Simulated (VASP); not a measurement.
# SnP5 (P6/mmm) in VASP: notebook

The runs below take SnP5 through single point, relaxation of cell and atoms, with PBE.

Program: VASP 6.6.1. These are calculated values, not measurements. Logs are shortened: lines on timing, memory, paths and dates and some standing lists are left out, and cuts for length are marked.

### Step 1. The cell of the first run

It takes space group P6/mmm (No. 191, hexagonal). Conventional cell: a = 4.396 Å, b = 4.396 Å, c = 7.792 Å, α = 90.00°, β = 90.00°, γ = 120.00°. Sn (site symmetry 6/mmm) has 2 P at 2.33 Å within 3.1 Å. Within 2.9 Å of P (site symmetry mmm) lie 8 P at 2.20 to 2.70 Å. P (site symmetry 6mm) has 1 Sn at 2.33 Å and 7 P at 2.70 to 3.14 Å within 3.2 Å.

The cell was generated, and may not be a known phase.

### Step 2. Single point, PBE

Contents of INCAR:

```
SYSTEM = SnP5
ALGO = Normal
EDIFF = 1E-6
ENCUT = 500
GGA = PE
GGA_COMPAT = .FALSE.
ISIF = 2
ISMEAR = 0
LASPH = .TRUE.
LCHARG = .FALSE.
LREAL = .FALSE.
LWAVE = .FALSE.
NBANDS = 28
NELM = 120
PREC = Accurate
SIGMA = 0.1
```

Contents of KPOINTS:

```
k-points
0
G
  6 6 2
  0 0 0
```

Contents of POSCAR:

```
SnP5
1.0
    4.3955997000      0.0000000000      0.0000000000
   -2.1977998500      3.8067010100      0.0000000000
    0.0000000000      0.0000000000      7.7916781700
Sn P
1 5
Direct
    0.0000000000      0.0000000000      0.5000000000
    0.5000000000      0.0000000000      0.0000000000
    0.0000000000      0.5000000000      0.0000000000
    0.5000000000      0.5000000000      0.0000000000
    0.0000000000      0.0000000000      0.2013078800
    0.0000000000      0.0000000000      0.7986921200
```

Potentials or basis: VASP PAW PBE potentials, release 64 (Sn_d, P).

Launch:

```
cat potpaw_PBE.64/Sn_d/POTCAR potpaw_PBE.64/P/POTCAR > POTCAR
mpirun -np 1 vasp_std > vasp.out
```

OUTCAR:

```text
SYSTEM = SnP5
   EDIFF = 1E-6
   ENCUT = 500
   GGA = PE
   ISIF = 2
   ISMEAR = 0
   LASPH = .TRUE.
   LREAL = .FALSE.
   NELM = 120
   PREC = Accurate

 ion  position               nearest neighbor table
   1  0.000  0.000  0.500-   5 2.33   6 2.33
   2  0.500  0.000  0.000-   3 2.20   4 2.20   4 2.20   3 2.20   5 2.70   5 2.70   6 2.70   6 2.70

   3  0.000  0.500  0.000-   4 2.20   4 2.20   2 2.20   2 2.20   5 2.70   6 2.70   5 2.70   6 2.70

   4  0.500  0.500  0.000-   3 2.20   3 2.20   2 2.20   2 2.20   5 2.70   6 2.70   5 2.70   6 2.70

   5  0.000  0.000  0.201-   1 2.33   2 2.70   2 2.70   4 2.70   3 2.70   3 2.70   4 2.70
   6  0.000  0.000  0.799-   1 2.33   2 2.70   2 2.70   4 2.70   3 2.70   3 2.70   4 2.70

  LATTYP: Found a hexagonal cell.
 ALAT       =     4.3955997000
 C/A-ratio  =     1.7726086773

  Lattice vectors:

 A1 = (   4.3955997000,   0.0000000000,   0.0000000000)
 A2 = (  -2.1977998500,   3.8067010100,   0.0000000000)
 A3 = (   0.0000000000,   0.0000000000,   7.7916781700)

Analysis of symmetry for initial positions (statically):
=====================================================================
 Subroutine PRICEL returns:
 Original cell was already a primitive cell.

 Routine SETGRP: Setting up the symmetry group for a
 hexagonal supercell.

 Subroutine GETGRP returns: Found 24 space group operations
 (whereof 24 operations were pure point group operations)
 out of a pool of 24 trial point group operations.

The static configuration has the point symmetry D_6h.

Analysis of symmetry for dynamics (positions and initial velocities):
=====================================================================
 Subroutine PRICEL returns:
 Original cell was already a primitive cell.

 Routine SETGRP: Setting up the symmetry group for a
 hexagonal supercell.

 Subroutine GETGRP returns: Found 24 space group operations
 (whereof 24 operations were pure point group operations)
 out of a pool of 24 trial point group operations.

The dynamic configuration has the point symmetry D_6h.

 Subroutine INISYM returns: Found 24 space group operations
 (whereof 24 operations are pure point group operations),
 and found     1 'primitive' translations

[... 90 lines left out ...]
   NELM   =    120;   NELMIN=  2; NELMDL= -5     # of ELM steps
   EDIFF  = 0.1E-05   stopping-criterion for ELM
   LREAL  =      F    real-space projection
   EDIFFG = 0.1E-04   stopping-criterion for IOM
   NSW    =      0    number of steps for IOM
   IBRION =     -1    ionic relax: 0-MD 1-quasi-New 2-CG
   NFREE  =      0    steps in history (QN), initial steepest desc. (CG)
   ISIF   =      2    stress and relaxation
   ISYM   =      2    0-nonsym 1-usesym 2-fastsym
   POTIM  = 0.5000    time-step for ionic-motion
   TEBEG  =    0.0;   TEEND  =   0.0 temperature during run
   PSTRESS=    0.0 pullay stress
   NELECT =      39.0000    total number of electrons
   NUPDOWN=      -1.0000    fix difference up-down
   EMIN   =  10.00;   EMAX   =-10.00  energy-range for DOS
   EFERMI =   0.00;   METHOD = LEGACY
   ISMEAR =     0;   SIGMA  =   0.10  broadening in eV -4-tet -1-fermi 0-gaus
   EFERMI_NEDOS =   21; number of points for ismear=-14 and -15
   IALGO  =     38    algorithm
   IMIX   =      4    mixing-type and parameters
     AMIX     =   0.40;   BMIX     =  1.00
     AMIX_MAG =   1.60;   BMIX_MAG =  1.00
  volume/ion in A,a.u.               =      21.73       146.64
  Fermi-wavevector in a.u.,A,eV,Ry     =   1.094873  2.069010 16.309940  1.198747
  Thomas-Fermi vector in A             =   2.231186
   LORBIT       =      0    0 simple, 1 ext, 2 COOP (PROOUT), +10 PAW based schemes
   GGA     = PE    functional components
   LHFCALC =     F    Hartree Fock is set to
   AEXX    =    0.0000 exact exchange contribution
   IVDW    =     0    specifies the selected vdW correction
   LEPSILON=     F    determine dielectric tensor
   LRPA    =     F    only Hartree local field effects (RPA)
 non-spin polarized calculation
 Gauss-broadening in eV      SIGMA  =   0.10
  energy-cutoff  :      500.00
  volume of cell :      130.38
 maximum number of plane-waves:      3354
   NGX = 17   NGY = 17   NGZ = 29

 number of electron      39.0000001 magnetization

 Free energy of the ion-electron system (eV)
  ---------------------------------------------------
  ext. energy  EPLUGINS =         0.00000000
  ---------------------------------------------------
  free energy    TOTEN  =       -23.81998341 eV

  energy without entropy =      -23.79543885  energy(sigma->0) =      -23.80771113

 E-fermi :   5.9426     XC(G=0):  -9.3751

 val. band max:        5.8620591704   @ k =   0.1667   0.1667   0.5000
 cond. band min:       5.9615530189   @ k =   0.1667   0.0000   0.5000
 fundamental gap:      0.0994938485
 Fermi energy:         5.9426315538

 k-point     1 :       0.0000    0.0000    0.0000
  band No.  band energies     occupation
      1     -15.6741      2.00000
      2     -15.4308      2.00000
      3     -15.4308      2.00000
      4     -15.4246      2.00000
      5     -15.4246      2.00000
      6     -11.3295      2.00000
[... 423 lines left out ...]
     27       9.9352      0.00000
     28       9.9352      0.00000

------------------------ aborting loop because EDIFF is reached ----------------------------------------

  FORCE on cell =-STRESS in cart. coord.  units (eV):
  Direction    XX          YY          ZZ          XY          YZ          ZX
  --------------------------------------------------------------------------------------
  -------------------------------------------------------------------------------------
  Total       10.7503170     10.7503170     10.1106521      0.0000000      0.0000000     -0.0000000
  in kB      132.1094679    132.1094683    124.2486962      0.0000000      0.0000000     -0.0000000
  external PRESSURE =     129.4892108 kB  Pullay stress =       0.0000000 kB

 VOLUME and BASIS-vectors are now :
 -----------------------------------------------------------------------------
  energy-cutoff  :      500.00
  volume of cell :      130.38
      direct lattice vectors                 reciprocal lattice vectors
     4.395599700  0.000000000  0.000000000     0.227500243  0.131347326  0.000000000
    -2.197799850  3.806701010  0.000000000     0.000000000  0.262694653  0.000000000
     0.000000000  0.000000000  7.791678170     0.000000000  0.000000000  0.128342057

 POSITION                                       TOTAL-FORCE (eV/Angst)
 -----------------------------------------------------------------------------------
      0.00000      0.00000      3.89584        -0.000000      0.000000      0.000000
      2.19780      0.00000      0.00000        -0.000000      0.000000      0.000000
     -1.09890      1.90335      0.00000        -0.000000      0.000000      0.000000
      1.09890      1.90335      0.00000        -0.000000      0.000000      0.000000
      0.00000      0.00000      1.56853        -0.000000     -0.000000     -0.832265
      0.00000      0.00000      6.22315         0.000000      0.000000      0.832265
 -----------------------------------------------------------------------------------
    total drift:                               -0.000000     -0.000000     -0.000000

  FREE ENERGIE OF THE ION-ELECTRON SYSTEM (eV)
  ---------------------------------------------------
  free  energy   TOTEN  =       -23.8199834063 eV

  energy  without entropy=      -23.7954388541  energy(sigma->0) =      -23.80771113
```

Wall time 38 s (1 thread of Intel Xeon Platinum 8259CL at 2.50GHz (Skylake/Cascade Lake), shared host); peak memory 0.24 GiB.

Results:

```yaml
Free_energy: -23.8200 eV
Pressure: 12.9 GPa
Largest_force: 0.832 eV/Å
Band_gap_on_the_k_mesh: zero (an odd number of electrons rules out a gap without spin polarisation)
```

Forces on the atoms (eV/Å):
```
Sn   0.000  0.000  0.000
P    0.000  0.000  0.000
P    0.000  0.000  0.000
P    0.000  0.000  0.000
P    0.000  0.000 -0.832
P    0.000  0.000  0.832
```

Caveat: the k points lie up to 0.40 Å⁻¹ apart, too coarse for converged energies and pressures of a metal; spin-orbit coupling is left out, which moves the levels of the heavy elements; an odd number of electrons without spin polarisation forces a metal; a magnetic or distorted state may lie lower.

### Step 3. Single point, PBE

This run uses another cell than the first one, of 27.22 Å³/atom.

Contents of INCAR:

```
ALGO = Normal ; EDIFF = 1E-6
ENCUT = 500 ; GGA = PE
GGA_COMPAT = F ; ISIF = 2
ISMEAR = 0 ; LASPH = T
LCHARG = T ; LELF = T
LREAL = F ; LVHAR = T
LWAVE = F ; NBANDS = 28
NELM = 120 ; PREC = Accurate
SIGMA = 0.1
```

Contents of KPOINTS:

```
k-points
0
Gamma
  6 6 2
```

Contents of POSCAR:

```
SnP5
1.0
    4.8423725982      0.0000000000      0.0000000000
   -2.4211862991      4.1936176846      0.0000000000
    0.0000000000      0.0000000000      8.0412683731
Sn P
1 5
Direct
    0.0000000000      0.0000000000      0.5000000000
    0.5000000000      0.0000000000      0.0000000000
    0.0000000000      0.5000000000      0.0000000000
    0.5000000000      0.5000000000      0.0000000000
    0.0000000000      0.0000000000      0.1439073362
    0.0000000000      0.0000000000      0.8560926638
```

Potentials or basis: VASP PAW PBE potentials, release 64 (Sn_d, P).

Launch:

```
cat potpaw_PBE.64/Sn_d/POTCAR potpaw_PBE.64/P/POTCAR > POTCAR
mpirun -np 1 vasp_std > vasp.out
```

OUTCAR:

```text
EDIFF = 1E-6
   ENCUT = 500
   GGA = PE
   ISIF = 2
   ISMEAR = 0
   LASPH = T
   LREAL = F
   NELM = 120
   PREC = Accurate

 ion  position               nearest neighbor table
   1  0.000  0.000  0.500-   5 2.86   6 2.86
   2  0.500  0.000  0.000-   3 2.42   4 2.42   4 2.42   3 2.42   5 2.68   5 2.68   6 2.68   6 2.68

   3  0.000  0.500  0.000-   2 2.42   2 2.42   4 2.42   4 2.42   5 2.68   6 2.68   5 2.68   6 2.68

[... 634 lines left out ...]
  -------------------------------------------------------------------------------------
  Total        0.1861685      0.1861685     -0.0286739      0.0000000     -0.0000000      0.0000000
  in kB        1.8266073      1.8266073     -0.2813367      0.0000000     -0.0000000      0.0000000
  external PRESSURE =       1.1239593 kB  Pullay stress =       0.0000000 kB

 VOLUME and BASIS-vectors are now :
 -----------------------------------------------------------------------------
  energy-cutoff  :      500.00
  volume of cell :      163.29
      direct lattice vectors                 reciprocal lattice vectors
     4.842372598  0.000000000  0.000000000     0.206510338  0.119228799  0.000000000
    -2.421186299  4.193617685  0.000000000     0.000000000  0.238457598  0.000000000
     0.000000000  0.000000000  8.041268373     0.000000000  0.000000000  0.124358491

 POSITION                                       TOTAL-FORCE (eV/Angst)
 -----------------------------------------------------------------------------------
      0.00000      0.00000      4.02063         0.000000      0.000000      0.000000
      2.42119      0.00000      0.00000         0.000000      0.000000      0.000000
     -1.21059      2.09681      0.00000         0.000000      0.000000      0.000000
      1.21059      2.09681      0.00000         0.000000      0.000000      0.000000
      0.00000      0.00000      1.15720        -0.000000      0.000000     -0.057252
      0.00000      0.00000      6.88407        -0.000000     -0.000000      0.057252
 -----------------------------------------------------------------------------------
    total drift:                                0.000000     -0.000000     -0.000000

  FREE ENERGIE OF THE ION-ELECTRON SYSTEM (eV)
  ---------------------------------------------------
  free  energy   TOTEN  =       -25.5714979715 eV

  energy  without entropy=      -25.5647804580  energy(sigma->0) =      -25.56813921
```

OSZICAR:

```text
N       E                     dE             d eps       ncg     rms          rms(c)
DAV:   1     0.269670178074E+03    0.26967E+03   -0.16096E+04   784   0.130E+03
DAV:   2     0.102677209121E+02   -0.25940E+03   -0.24869E+03   852   0.308E+02
DAV:   3    -0.244340727007E+02   -0.34702E+02   -0.33495E+02  1016   0.111E+02
DAV:   4    -0.262062462087E+02   -0.17722E+01   -0.17386E+01   976   0.248E+01
DAV:   5    -0.262770425995E+02   -0.70796E-01   -0.68829E-01  1168   0.479E+00    0.110E+01
DAV:   6    -0.257379365105E+02    0.53911E+00   -0.10763E+01   956   0.624E+00    0.598E+00
DAV:   7    -0.255801863932E+02    0.15775E+00   -0.18413E+00   940   0.360E+00    0.404E+00
DAV:   8    -0.255742275993E+02    0.59588E-02   -0.10960E-01   912   0.140E+00    0.313E-01
DAV:   9    -0.255711650147E+02    0.30626E-02   -0.17211E-02  1100   0.586E-01    0.159E-01
DAV:  10    -0.255713038423E+02   -0.13883E-03   -0.20011E-03   912   0.181E-01    0.679E-02
DAV:  11    -0.255714733222E+02   -0.16948E-03   -0.23859E-04   916   0.710E-02    0.160E-02
DAV:  12    -0.255714901399E+02   -0.16818E-04   -0.37470E-05  1000   0.244E-02    0.108E-02
DAV:  13    -0.255714964475E+02   -0.63077E-05   -0.10698E-05   880   0.106E-02    0.324E-03
DAV:  14    -0.255714978235E+02   -0.13760E-05   -0.23669E-06   744   0.656E-03    0.143E-03
DAV:  15    -0.255714979715E+02   -0.14794E-06   -0.25936E-07   560   0.232E-03
   1 F= -.25571498E+02 E0= -.25568139E+02  d E =-.671751E-02
```

stdout:

```text
POSCAR found type information on POSCAR SnP
 POSCAR found :  2 types and       6 ions
 scaLAPACK will be used
 LDA part: xc-table for (Slater+PW92), standard interpolation
 POSCAR, INCAR and KPOINTS ok, starting setup
 FFT: planning ... GRIDC
 FFT: planning ... GRID_SOFT
 FFT: planning ... GRID
 WAVECAR not read
 entering main loop
```

Run time: 60 s. Hardware: 1 thread of Intel Xeon Platinum 8259CL at 2.50GHz (Skylake/Cascade Lake), shared host; peak memory 0.27 GiB.

What came out:

```
Free energy            : -25.5715 eV
Pressure               : 0.1 GPa
Largest force          : 0.057 eV/Å
Band gap on the k mesh : zero (an odd number of electrons rules out a gap without spin polarisation)
```

Forces on the atoms (eV/Å):
```
Sn   0.000  0.000  0.000
P    0.000  0.000  0.000
P    0.000  0.000  0.000
P    0.000  0.000  0.000
P    0.000  0.000 -0.057
P    0.000  0.000  0.057
```

Caveat: the k points lie up to 0.39 Å⁻¹ apart, too coarse for converged energies and pressures of a metal; spin-orbit coupling is left out, which moves the levels of the heavy elements; an odd number of electrons without spin polarisation forces a metal; a magnetic or distorted state may lie lower.

### Step 4. Relaxation of cell and atoms, PBE

Contents of INCAR:

```
PREC     = Accurate       # precision mode
ENCUT    = 500            # plane-wave cutoff, eV
EDIFF    = 1E-7           # SCF threshold, eV
ISMEAR   = 0              # smearing method
SIGMA    = 0.1            # smearing width, eV
LREAL    = F              # projectors in reciprocal space
LASPH    = T              # aspherical terms in the spheres
NELM     = 120            # most SCF steps
ALGO     = Normal         # electronic algorithm
ISIF     = 3              # what is computed and relaxed
LWAVE    = F              # write WAVECAR
LCHARG   = F              # write CHGCAR
GGA      = PE             # functional
IBRION   = 2              # ionic algorithm
NSW      = 90             # ionic steps
EDIFFG   = -0.04          # ionic threshold
GGA_COMPAT= F            
NELMIN   = 4
```

Contents of KPOINTS:

```
Automatic mesh
0
Gamma
  6 6 2
```

Contents of POSCAR:

```
SnP5
1.0
    4.3955997000      0.0000000000      0.0000000000
   -2.1977998500      3.8067010100      0.0000000000
    0.0000000000      0.0000000000      7.7916781700
Sn P
1 5
Direct
    0.0000000000      0.0000000000      0.5000000000
    0.5000000000      0.0000000000      0.0000000000
    0.0000000000      0.5000000000      0.0000000000
    0.5000000000      0.5000000000      0.0000000000
    0.0000000000      0.0000000000      0.2013078800
    0.0000000000      0.0000000000      0.7986921200
```

Launch:

```
cat potpaw_PBE.64/Sn_d/POTCAR potpaw_PBE.64/P/POTCAR > POTCAR
mpirun -np 1 vasp_std > vasp.out
```

Run time: 11 min. Hardware: 1 thread of Intel Xeon Platinum 8259CL at 2.50GHz (Skylake/Cascade Lake), shared host; peak memory 0.26 GiB.

It converged, with:

- Free energy: -25.5674 eV
- Relaxed volume: 27.30 Å³/atom
- Relaxed cell: a = 4.850 Å, b = 4.850 Å, c = 8.039 Å, α = 90.00°, β = 90.00°, γ = 120.00°
- Space group after relaxing (to 0.1 Å): P6/mmm (No. 191)
- Energy gained by relaxing: 291.2 meV/atom
- Ionic steps: 25
- Pressure after relaxing: 0.0 GPa
- Largest force after relaxing: 0.024 eV/Å
- Band gap on the k mesh: zero (an odd number of electrons rules out a gap without spin polarisation)

Forces on the atoms (eV/Å):
```
Sn   0.000  0.000  0.000
P    0.000  0.000  0.000
P    0.000  0.000  0.000
P    0.000  0.000  0.000
P    0.000  0.000  0.024
P    0.000  0.000 -0.024
```

Stress tensor (GPa, compression positive):
```
0.01 0.00 0.00
0.00 0.01 0.00
0.00 0.00 0.12
```

The path:
```tsv
step	energy change (eV)	largest force (eV/Å)	pressure (GPa)	volume (Å³)
1	0.0000	0.8321	12.95	130.38
2	-1.0517	0.3554	-1.40	166.40
3	-1.0715	0.3761	0.00	160.77
4	-1.0718	0.3761	-0.17	161.42
5	-1.1078	0.5000	-0.16	161.43
6	-1.1587	0.7627	-0.14	161.26
7	-1.1769	0.7730	-0.15	161.15
8	-1.2442	1.1723	-0.11	160.83
9	-1.4215	1.1493	0.03	160.14
10	-1.3287	1.2374	2.18	158.52
11	-1.4468	0.9554	0.24	159.81
12	-1.4705	0.9512	0.60	159.47
13	-1.4643	0.2838	1.05	159.01
14	-1.4774	0.7674	0.78	159.29
15	-1.5127	0.3949	0.83	159.47
16	-1.5278	0.0736	0.98	159.66
17	-1.5625	0.0533	0.81	160.12
18	-1.6505	0.0594	0.33	161.46
19	-1.7270	0.4321	-0.43	164.03
20	-1.7271	0.4429	-0.46	164.13
21	-1.7354	0.3560	-0.23	163.54
22	-1.7439	0.1330	0.33	162.17
23	-1.7439	0.1195	0.37	162.09
24	-1.7461	0.0705	0.25	162.71
25	-1.7475	0.0245	0.04	163.79
```

Final structure:
```xyz
6
Lattice="4.8503 0.0000 0.0000 -2.4251 4.2005 0.0000 0.0000 0.0000 8.0394" Properties=species:S:1:pos:R:3 pbc="T T T"
Sn    0.0000    0.0000    4.0197
P     2.4251    0.0000    0.0000
P    -1.2126    2.1002    0.0000
P     1.2126    2.1002    0.0000
P     0.0000    0.0000    1.1511
P    -2.4251    4.2005    6.8883
```

Levels at points of the mesh, in eV from the Fermi level:
| k point | band 15 | band 16 | band 17 | band 18 | band 19 | band 20 | band 21 | band 22 | band 23 |
| --- | --- | --- | --- | --- | --- | --- | --- | --- | --- |
| (0.00, 0.00, 0.00) | -3.09 | -2.64 | -1.40 | -1.40 | -0.08 | 0.05 | 0.05 | 1.14 | 1.14 |
| (0.50, 0.00, 0.00) | -2.49 | -2.41 | -2.11 | -1.97 | -1.72 | -0.80 | -0.17 | 0.76 | 1.07 |
| (0.00, 0.00, 0.50) | -4.76 | -2.55 | -1.53 | -1.53 | 0.04 | 0.04 | 1.94 | 1.94 | 2.61 |
| (0.50, 0.00, 0.50) | -2.64 | -2.47 | -2.30 | -1.72 | -1.65 | -0.56 | 0.77 | 1.19 | 1.20 |

Caveat: the k points lie up to 0.39 Å⁻¹ apart in the final cell, too coarse for converged energies and pressures of a metal; the volume moved by over 15 % at a fixed basis, so the end points are rough; spin-orbit coupling is left out, which moves the levels of the heavy elements; an odd number of electrons without spin polarisation forces a metal; a magnetic or distorted state may lie lower.

### Step 5. Overview

| task | cell | gap on the mesh (eV) | pressure (GPa) | largest force (eV/Å) |
| --- | --- | --- | --- | --- |
| single point | a = 4.396, b = 4.396, c = 7.792 Å, angles 90.0, 90.0, 120.0°, 6 atoms, atomic positions A | none | 12.9 | 0.83 |
| single point | a = 4.842, b = 4.842, c = 8.041 Å, angles 90.0, 90.0, 120.0°, 6 atoms, atomic positions B | none | 0.1 | 0.06 |
| relaxation of cell and atoms | relaxed from a = 4.396, b = 4.396, c = 7.792 Å, angles 90.0, 90.0, 120.0°, 6 atoms, atomic positions A | none | 0.0 | 0.02 |

Alike in all rows: level PBE; potentials or basis VASP PAW PBE potentials, release 64 (Sn_d, P); no spin polarisation; k mesh 6 × 6 × 2; cutoff (eV) 500; smearing gaussian 0.1 eV.

Caveats: all runs use coarse meshes; spin-orbit coupling is left out, which moves the levels of the heavy elements; an odd number of electrons without spin polarisation forces a metal; a magnetic or distorted state may lie lower; the volume moved by over 15 % at a fixed basis, so the end points are rough (at least some runs).

Absolute energies hang on the potentials; compare differences alone.

The gap in the log of VASP goes by the Fermi energy; the results here count the filled bands.